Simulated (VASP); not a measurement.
Write the native input for VASP 6.6.1 that does the following.

```yaml
Task: single point
Functional: PBE
Potentials_or_basis: VASP PAW PBE potentials, release 64 (Na_pv)
Cutoff: 520 eV
k_mesh: 16 × 16 × 16
Occupations: gaussian, width 0.15 eV
Spin: no spin polarisation
Dipole_correction: no
Further_INCAR_settings: ALGO = Fast; EDIFF = 1e-07; NBANDS = 10
```

The structure of Na lies in POSCAR:

```
Na
1.0
   -2.0857375000      2.0857375000      2.1810250000
    2.0857375000     -2.0857375000      2.1810250000
    2.0857375000      2.0857375000     -2.1810250000
Na
1
Direct
    0.0000000000      0.0000000000      0.0000000000
```

This cell differs from its parent crystal: strain -0.015 along x and y, +0.030 along z.

One way to write it, as run:

INCAR

```
PREC     = Accurate       # precision mode
ENCUT    = 520            # plane-wave cutoff, eV
EDIFF    = 1E-7           # SCF threshold, eV
ISMEAR   = 0              # smearing method
SIGMA    = 0.15           # smearing width, eV
LREAL    = F              # projectors in reciprocal space
LASPH    = T              # aspherical terms in the spheres
NELM     = 60             # most SCF steps
ALGO     = Fast           # electronic algorithm
ISIF     = 2              # what is computed and relaxed
LWAVE    = F              # write WAVECAR
LCHARG   = F              # write CHGCAR
GGA      = PE             # functional
NBANDS   = 10             # bands
```

KPOINTS

```
regular mesh
0
Gamma
  16 16 16
```

Potentials or basis: VASP PAW PBE potentials, release 64 (Na_pv).

The run is started by

```bash
$ cat potpaw_PBE.64/Na_pv/POTCAR > POTCAR
$ mpirun -np 1 vasp_std > vasp.out
```

It gave:

```json
{
  "Pressure": "-0.2 GPa",
  "Band gap on the k mesh": "zero (an odd number of electrons rules out a gap without spin polarisation)"
}
```

Caveat: the cell differs from its parent crystal (strain -0.015 along x and y, +0.030 along z).

It took 42 s on 1 thread of Intel(R) Xeon(R) 6975P-C (Granite Rapids), on a shared host, peak memory 0.22 GiB.
